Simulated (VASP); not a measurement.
Input of a VASP 6.6.1 run:

INCAR

```
ALGO = Normal
EDIFF = 1E-6
ENCUT = 520
GGA = PE
ISIF = 2
ISMEAR = 0
LASPH = True
LCHARG = False
LREAL = False
LWAVE = False
NBANDS = 51
NELM = 60
PREC = Accurate
SIGMA = 0.1
```

File KPOINTS:

```
k-points
0
Gamma
  4 4 4
```

POSCAR

```
Ge
1.0
    5.1196446400      0.0000000000      0.0000000000
    0.0000000000      5.1196446400      0.0000000000
    0.0000000000      0.0000000000      5.1045245300
Ge
6
Direct
    0.1548886100      0.3451113900      0.2500000000
    0.8451113900      0.6548886100      0.2500000000
    0.3451113900      0.8451113900      0.7500000000
    0.6548886100      0.1548886100      0.7500000000
    0.5000000000      0.5000000000      0.0000000000
    0.0000000000      0.0000000000      0.5000000000
```

Potentials or basis: VASP PAW PBE potentials, release 64 (Ge_d).

Launch:

```console
$ cat potpaw_PBE.64/Ge_d/POTCAR > POTCAR
$ mpirun -np 1 vasp_std > vasp.out
```

What does it give for the band gap on the k mesh?

Zero (bands 42 and 43 overlap by 1.00 eV).

Predict the pressure.

14.9 GPa.

Predict the largest force.

1.453 eV/Å.

Forces in eV/Å, atoms in the order of the input:
```
Ge   1.027 -1.027  0.000
Ge  -1.027  1.027  0.000
Ge  -1.027 -1.027  0.000
Ge   1.027  1.027  0.000
Ge   0.000  0.000  0.000
Ge   0.000  0.000  0.000
```

Caveat: the stress differs along the axes, from 7 to 19 GPa; forces of over 1 eV/Å act on the atoms, so gaps and moduli don't describe the material at rest.

Time and hardware: the PBE single point behind this (6 atoms in its input) needed 3.1 min on one MPI rank of Intel Xeon 8259CL. The host was shared, so the time is rough.
